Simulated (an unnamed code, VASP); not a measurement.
One calculation of MgSe, two programs

```
CELL_PARAMETERS angstrom
4.19840 0.00000 0.00000
-2.09920 3.63592 0.00000
0.00000 0.00000 6.75078
ATOMIC_POSITIONS crystal
Mg 0.66667 0.33333 0.49762
Mg 0.33333 0.66667 0.99762
Se 0.66667 0.33333 0.87738
Se 0.33333 0.66667 0.37738
```

Alike in both runs: functional PBEsol; k mesh 6 × 6 × 4; no spin polarisation.

The unnamed code relaxed the structure, and its values are those at the end. VASP's run is a single point on that final structure, the one shown.

|  | VASP | unnamed code |
| --- | --- | --- |
| version | VASP 6.6.1 | unnamed code |
| potentials or method | VASP PAW PBE potentials, release 64 (Mg, Se), cutoff 600 eV | all-electron LAPW, scalar-relativistic |
| occupations | gaussian, width 0.01 eV | fixed |

The unnamed code gave:

* gap on the k mesh at the Fermi level (eV): 2.58
* pressure (GPa): 0.7

Q: What did VASP give for the same quantities?

A: gap on the k mesh at the Fermi level (eV): 2.59; pressure (GPa): 0.8.

VASP's potentials were made for PBE, not for PBEsol. The unnamed code ran all-electron here, and VASP with PAW potentials.

Time and hardware:

- unnamed code: 32 s of wall time on 2 threads of an Intel Xeon Platinum 8488C (Sapphire Rapids), started by `dft run input.yaml --threads 2 --pin off --max-ram 6144MiB --backend cpu --events-out ev --progress --plain --runs-dir out`.

Each time is that of a single run on a shared host, so it is rough. The unnamed code's time covers its whole relaxation, of 2 steps. The unnamed code was a development build.
